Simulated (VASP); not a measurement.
## HfO2: single point with PBE+D3(BJ)

The system is HfO2, a slab with vacuum.

```
Hf O
1.0
     2.98300    0.00000    0.00000
    -1.49150    2.58335    0.00000
     0.00000    0.00000   32.00000
Hf O
1 2
Direct
  0.00000 0.00000 0.50000
  0.33333 0.66667 0.52938
  0.66667 0.33333 0.47063
```

* Program: VASP 6.6.1
* Task: single point
* Functional: PBE
* Dispersion: D3(BJ)
* Potentials or basis: VASP PAW PBE potentials, release 64 (Hf_pv, O)
* Cutoff: 520 eV
* k mesh: 9 × 9 × 1
* Occupations: gaussian, width 0.02 eV
* Spin: no spin polarisation

- Largest force: 3.660 eV/Å
- Band gap on the k mesh: 5.63 eV (least direct gap 5.92 eV)
- Dispersion energy per atom: -0.129 eV

Forces on the atoms (eV/Å):
```
Hf   0.000  0.000  0.000
O    0.000  0.000  3.660
O    0.000  0.000 -3.660
```

Levels at points of the mesh, in eV from the valence-band top:
```
           k point  band 8  band 9  band 10  band 11  band 12  band 13  band 14  band 15
(0.00, 0.00, 0.00)   -4.06   -1.01    -0.10    -0.10     6.18     6.18     7.00     7.66
```

Run time: 46 s on 1 thread of Intel(R) Xeon(R) 6975P-C (Granite Rapids), with other jobs on the host, peak memory 0.39 GiB.

Caveat: spin-orbit coupling is left out, which moves the levels of the heavy elements.
